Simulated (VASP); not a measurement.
# Al95CdN95 (a cell with a defect) in VASP: electric field gradients with PBE

Aim: the electric field gradients of Al95CdN95 (a cell with a defect) with PBE.

All numbers are computed with VASP 6.6.1; they aren't measurements. Logs are shortened: lines on timing, memory, paths and dates and some standing lists are left out, and cuts for length are marked.

## Step 1: The cell of the first run

The cell holds a defect, 191 atoms: a = 12.519 Å, b = 12.519 Å, c = 15.052 Å, α = 90.00°, β = 90.00°, γ = 120.00°.

## Step 2: Electric field gradients, PBE, collinear spin

INCAR

```
PREC = Accurate ; ENCUT = 520
EDIFF = 1E-8 ; ISMEAR = -1
SIGMA = 0.01 ; LREAL = Auto
LASPH = T ; NELM = 150
ALGO = Normal ; ISIF = 2
LWAVE = F ; LCHARG = F
ISPIN = 2 ; MAGMOM = 0 0 0 0 0 0 0 0 0 0 0 0 0 0 0 0 0 0 0 0 0 0 0 0 0 0 0 0 0 0 0 0 0.01 0 0 0 0 0 0 0 0 0 0 0 0 0 0 0 0 0 0 0 0 0 0 0 0.01 0 0 0 0 0 0 0 0 0 0 0 0 0 0 0 0 0 0 0 0 0 0 0 0 0 0 0 0 0 0 0 0 0 0 0 0 0 0 0 0 0 0 0 0 0 0 0 0 0 0 0 0 0 0 0 0 0 0 0 0 0 0 0 0 0 0.01 0 0 0.02 0 0.03 0.02 0 0 0 0 0 0 0 0 0 0 0 0 0 0 0 0 0 0.01 0 0 0.02 0 0.03 0 0 0.02 0 0.07 0.01 0 0.01 0 0 0 0 0 0 0 0 0 0 0 0 0 0 0 0.02 0 0 0 0 0 0.01 0 0.01 0 0 0 0 0 0 0.03
LORBIT = 11 ; NUPDOWN = 1.0
GGA = PE ; LEFG = T
NELECT = 771.0 ; NBANDS = 491
NCORE = 2
```

KPOINTS

```
Automatic mesh
0
Gamma
  1 1 1
```

POSCAR

```
Al95CdN95
1.0
   12.5190278256      0.0000001155      0.0000000000
   -6.2595140128     10.8417960699      0.0000000000
    0.0000000000      0.0000000000     15.0522098894
Al N Cd
95 95 1
Direct
    0.1660010618      0.0828856534      0.1664757348
    0.0832668047      0.1668123917      0.3329750110
    0.1649231343      0.0820824256      0.5001280986
    0.0828707529      0.1661354333      0.6667378680
    0.1658406001      0.0826733728      0.8334912650
    0.0830965897      0.1665145258      0.9998538912
[... 183 lines left out ...]
    0.8332899293      0.9164440250      0.7935866423
    0.6545346146      0.5589152944      0.4942557373
```

Potentials or basis: VASP PAW PBE potentials, release 64 (Al, N, Cd).

On the command line:

```console
> cat potpaw_PBE.64/Al/POTCAR potpaw_PBE.64/N/POTCAR potpaw_PBE.64/Cd/POTCAR > POTCAR
> mpirun -np 8 vasp_std > vasp.out
```

OUTCAR:

```text
PREC = Accurate
   ENCUT = 520
   EDIFF = 1E-8
   ISMEAR = -1
   LREAL = Auto
   LASPH = T
   NELM = 150
   ISIF = 2
   ISPIN = 2
   LORBIT = 11
   NUPDOWN = 1.0
   GGA = PE
   NELECT = 771.0

 ion  position               nearest neighbor table
   1  0.166  0.083  0.166- 115 1.89  97 1.90 121 1.90  96 1.92  20 3.08  26 3.09  30 3.09   2 3.09
                             6 3.09  24 3.09  31 3.10  90 3.11  72 3.12  19 3.13   7 3.14  25 3.14
   2  0.083  0.167  0.333- 167 1.90 102 1.90  96 1.90  99 1.92  72 3.09   1 3.09   7 3.09   9 3.09
                             3 3.10  74 3.10  73 3.12  20 3.13  91 3.13  26 3.13   8 3.13  32 3.14
   3  0.165  0.082  0.500- 117 1.88  99 1.90  98 1.91 123 1.94  33 3.00  22 3.08  20 3.09   4 3.09
                             2 3.10  26 3.11  74 3.12  92 3.12  28 3.12  21 3.13   9 3.14  27 3.14
   4  0.083  0.166  0.667- 169 1.90  98 1.90 104 1.91 101 1.91  76 3.09   3 3.09   5 3.09   9 3.09
                            11 3.09  74 3.10  75 3.12  28 3.13  93 3.13  22 3.13  10 3.13  34 3.14
   5  0.166  0.083  0.833- 119 1.90 101 1.90 125 1.90 100 1.91  28 3.07  24 3.08   6 3.09  30 3.09
                             4 3.09  22 3.10  94 3.12  76 3.12  35 3.13  23 3.13  11 3.13  29 3.14
   6  0.083  0.167  1.000- 171 1.90 106 1.90 100 1.90  97 1.92  11 3.09   5 3.09  72 3.09   7 3.09
                             1 3.09  76 3.09  95 3.12  77 3.12  36 3.13  30 3.13  24 3.13  12 3.13
   7  0.166  0.333  0.166- 103 1.90  97 1.90 127 1.90 102 1.92   8 3.08  32 3.08  12 3.09   6 3.09
                             2 3.09  36 3.09  31 3.10  78 3.11  72 3.12  13 3.13   1 3.14  37 3.14
   8  0.084  0.417  0.333- 108 1.90 173 1.90 102 1.90 105 1.92   7 3.08  78 3.08  13 3.09   9 3.09
                            80 3.09  15 3.10  79 3.11  32 3.11  38 3.12  14 3.12  73 3.13   2 3.13
   9  0.164  0.333  0.500- 105 1.89  99 1.90 104 1.91 129 1.92  33 2.99  80 3.08  10 3.08   4 3.09
[... 33 lines left out ...]
  26  0.333  0.166  0.333-  96 1.89 120 1.89 126 1.91 123 1.92  25 3.09   1 3.09  27 3.11   3 3.11
                            31 3.12  20 3.12  44 3.13  50 3.13  33 3.13   2 3.13  32 3.16  56 3.19
  27  0.417  0.083  0.501- 141 1.89 122 1.91 147 1.91 123 1.91  46 3.09  52 3.10  28 3.10  44 3.10
                            50 3.11  26 3.11  45 3.13  21 3.13  51 3.14   3 3.14  33 3.16  57 3.16
  28  0.332  0.164  0.669-  98 1.90 122 1.90 125 1.90 128 1.92  33 3.02   5 3.07  29 3.07  27 3.10
                            35 3.11  22 3.12   3 3.12  46 3.12   4 3.13  52 3.13  58 3.14  34 3.17
  29  0.416  0.082  0.834- 143 1.90 125 1.90 149 1.90 124 1.91  28 3.07  52 3.07  48 3.08  54 3.08
                            30 3.08  46 3.10  23 3.12  47 3.12  35 3.13  59 3.13  53 3.14   5 3.14
  30  0.333  0.165  1.000- 100 1.90 124 1.90 130 1.90 121 1.91  31 3.05  35 3.06  29 3.08   5 3.09
                            25 3.09   1 3.09  24 3.12  48 3.12   6 3.13  54 3.14  60 3.15  36 3.15
  31  0.412  0.331  0.163- 127 1.88 121 1.88 151 1.92 126 1.95  56 2.81  36 3.04  30 3.05  60 3.07
                             7 3.10   1 3.10  26 3.12  32 3.12  37 3.14  25 3.14  55 3.22  61 3.23
  32  0.333  0.418  0.332- 132 1.89 102 1.89 126 1.91 129 1.92   7 3.08  37 3.09  39 3.11  38 3.11
                             8 3.11  31 3.12   9 3.12  62 3.13  33 3.13   2 3.14  26 3.16  56 3.18
  33  0.400  0.326  0.505- 129 1.85 123 1.85 128 1.86   9 2.99  34 3.00   3 3.00  28 3.02 191 3.06
                            32 3.13  26 3.13  39 3.15  27 3.16  58 3.19
  34  0.333  0.418  0.668- 134 1.89 104 1.90 131 1.90 128 1.93  33 3.00  41 3.07  11 3.07  35 3.11
                            40 3.11  10 3.11  63 3.12  39 3.12   9 3.12   4 3.14  58 3.15  28 3.17
[... 1430 lines left out ...]

  FREE ENERGIE OF THE ION-ELECTRON SYSTEM (eV)
  ---------------------------------------------------
  free  energy   TOTEN  =     -1416.2503336513 eV

  energy  without entropy=    -1416.2503336513  energy(sigma->0) =    -1416.25033365

 Electric field gradients (V/A^2)
---------------------------------------------------------------------
 ion       V_xx      V_yy      V_zz      V_xy      V_xz      V_yz
---------------------------------------------------------------------
   1      -1.957    -4.229     6.186     1.274    -0.605    -1.336
   2      -4.038    -2.769     6.807    -0.774    -0.512    -0.106
   3       4.479    -8.037     3.558     6.045    -3.203    -4.692
   4      -2.605    -1.261     3.865    -0.808    -0.435    -0.427
   5      -1.670    -3.072     4.742     0.670    -0.638    -0.873
   6      -3.098    -2.696     5.795    -0.253    -0.414    -0.163
[... 183 lines left out ...]
 190      -0.592    -0.776     1.368     0.001    -0.003     0.374
 191     -83.683    92.107    -8.424    -0.179     0.257    75.623
---------------------------------------------------------------------

 Electric field gradients after diagonalization (V/A^2)
 (convention: |V_zz| > |V_xx| > |V_yy|)
----------------------------------------------------------------------
 ion       V_xx      V_yy      V_zz     asymmetry (V_yy - V_xx)/ V_zz
----------------------------------------------------------------------
   1      -4.888    -1.537     6.425       0.522
   2      -4.427    -2.404     6.831       0.296
   3      10.421     0.792   -11.213       0.859
   4      -3.032    -0.890     3.922       0.546
   5      -3.383    -1.532     4.915       0.377
   6      -3.243    -2.574     5.817       0.115
[... 183 lines left out ...]
 190      -0.840    -0.592     1.432       0.173
 191     -83.686   -48.960   132.646       0.262
----------------------------------------------------------------------

           NMR quadrupolar parameters

 Cq : quadrupolar parameter    Cq=e*Q*V_zz/h
 eta: asymmetry parameters     (V_yy - V_xx)/ V_zz
 Q  : nuclear electric quadrupole moment in mb (millibarn)
----------------------------------------------------------------------
 ion       Cq(MHz)       eta       Q (mb)
----------------------------------------------------------------------
   1       0.016       0.522       1.000
   2       0.017       0.296       1.000
   3      -0.027       0.859       1.000
   4       0.009       0.546       1.000
   5       0.012       0.377       1.000
   6       0.014       0.115       1.000
[... 183 lines left out ...]
 190       0.003       0.173       1.000
 191       0.321       0.262       1.000
----------------------------------------------------------------------

 total charge

# of ion       s       p       d       tot
------------------------------------------
    1        0.364   0.432   0.000   0.796
    2        0.364   0.431   0.000   0.795
    3        0.366   0.431   0.000   0.797
    4        0.364   0.430   0.000   0.794
    5        0.365   0.432   0.000   0.797
    6        0.364   0.431   0.000   0.795
[... 183 lines left out ...]
  190        1.220   2.628   0.000   3.848
  191        0.465   0.388   9.541  10.394
--------------------------------------------------
tot        151.137 291.042   9.541 451.720

 magnetization (x)

# of ion       s       p       d       tot
------------------------------------------
    1        0.000  -0.000   0.000   0.000
    2       -0.000   0.000   0.000   0.000
    3        0.001   0.001   0.000   0.002
    4        0.000  -0.000   0.000   0.000
    5        0.000   0.000   0.000   0.000
    6        0.000   0.000   0.000   0.000
[... 183 lines left out ...]
  190        0.000  -0.000   0.000  -0.000
  191        0.018   0.048   0.008   0.074
--------------------------------------------------
tot          0.058   0.338   0.008   0.404
```

stdout:

```text
POSCAR found type information on POSCAR AlN Cd
 POSCAR found :  3 types and     191 ions
 scaLAPACK will be used
 LDA part: xc-table for (Slater+PW92), standard interpolation
 -----------------------------------------------------------------------------
|                                                                             |
|           W    W    AA    RRRRR   N    N  II  N    N   GGGG   !!!           |
[... 117 lines left out ...]
     0.0000349    -4.9787142     0.6340928    -2.8629565     3.2139661    -1.9032817
     0.0000480    -4.9787100     0.6340923    -2.8629541     3.2139634    -1.9032801
     0.0000661    -4.9787030     0.6340914    -2.8629501     3.2139589    -1.9032774
     0.0000910    -4.9786913     0.6340899    -2.8629434     3.2139514    -1.9032729

ion  10
     0.0000349    -0.0003148    -0.0598963    -0.1742750
```

Wall time 18 min (8 MPI ranks of Intel Xeon Platinum 8488C (Sapphire Rapids), shared host); peak memory 0.67 GiB.

What came out:

```
Free energy                                           : -1416.2503 eV
Largest force                                         : 0.101 eV/Å
Net moment                                            : 1.00 μB per cell
Site moments                                          : Al +0.00, -0.00, +0.03, +0.01 (each value once); N +0.00, -0.00, +0.01, +0.02, +0.06 (each value once); Cd +0.07 μB
Largest electric field gradient by atom               : Al +6.4, +6.8, -11.2, +3.9, +4.9, +5.8, +6.3, +7.2, -8.1, +3.8, +4.6, +5.7, +5.1, +4.7, +7.8, +4.8, +5.2, +5.6, +5.4, +5.0, +7.1, +8.9, -6.3, +4.5, +19.2, +9.1, +65.3, +7.0, -12.7, +6.5, +81.0, +65.2, -12.1, +18.6, +17.4, +8.8, -10.0, +11.5, +4.2, -11.1, +5.5, -8.0, -9.9 (each value once); N +1.7, +1.3, +1.6, -1.0, +1.2, +1.5, -1.8, -2.0, +1.1, +1.0, -7.5, +1.4, -1.6, -1.5, -1.1, +1.9, +8.1, +2.4, +7.1, +8.7, +7.4, +4.1, +2.1, -4.3, +2.0, +0.5, +11.4, +8.8, -4.6, +30.1, +22.0, +3.8, +2.6, -2.5, +0.6, +0.7 (each value once); Cd +132.6 V/Å²
Valence electrons inside the program's atomic spheres : Al 0.80, 0.79, 0.81, 0.78 (each value once); N 3.85, 3.86, 3.84, 3.82, 3.83 (each value once); Cd 10.39
```

Caveat: the k points lie up to 0.58 Å⁻¹ apart; the cell carries a net charge on a neutralising background, which shifts energy and pressure; without QUAD_EFG the Cq values of the log hold for a quadrupole moment of 1 mb, not for the nuclei; the total moment is fixed, so each spin has its own Fermi level and the state may be an excited one.
